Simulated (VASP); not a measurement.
Input of a VASP 6.6.1 run:

INCAR

```
SYSTEM = GaBAs2
PREC = Accurate ; ENCUT = 500
EDIFF = 1E-6 ; ISMEAR = 0
SIGMA = 0.1 ; LREAL = .False.
LASPH = .True. ; NELM = 120
ALGO = Normal ; ISIF = 2
LWAVE = .False. ; LCHARG = .False.
GGA = PS ; NBANDS = 36
GGA_COMPAT = .False.
```

KPOINTS

```
regular mesh
0
Gamma
  6 6 6
  0 0 0
```

File POSCAR:

```
GaBAs2
1.0
    0.0000000000      2.6075000000      2.6075000000
    2.6075000000      0.0000000000      2.6075000000
   10.4300000000     10.4300000000      0.0000000000
B Ga As
2 2 4
Direct
    0.0000000000      0.0000000000      0.0000000000
    0.0000000000      0.0000000000      0.2500000000
    0.0000000000      0.0000000000      0.5000000000
    0.0000000000      0.0000000000      0.7500000000
    0.2500000000      0.2500000000      0.0625000000
    0.2500000000      0.2500000000      0.3125000000
    0.2500000000      0.2500000000      0.5625000000
    0.2500000000      0.2500000000      0.8125000000
```

Potentials or basis: VASP PAW PBE potentials, release 64 (B, Ga_d, As).

Run with:

```console
$ cat potpaw_PBE.64/B/POTCAR potpaw_PBE.64/Ga_d/POTCAR potpaw_PBE.64/As/POTCAR > POTCAR
$ mpirun -np 1 vasp_std > vasp.out
```

(1) What does it give for the pressure?

(2) Predict the largest force.

(3) What does it give for the band gap on the k mesh?

## Answers

(1) 4.5 GPa.

(2) 3.373 eV/Å.

(3) 1.04 eV, indirect (least direct gap 1.14 eV).

Caveat: the PAW data sets were made with another functional, which shifts forces and pressure a little.

Time and hardware: the PBEsol single point behind this (8 atoms in its input) took 2.1 min (wall time) on one MPI rank of Intel Xeon Platinum 8375C (Ice Lake). The host was shared, so the time is rough.
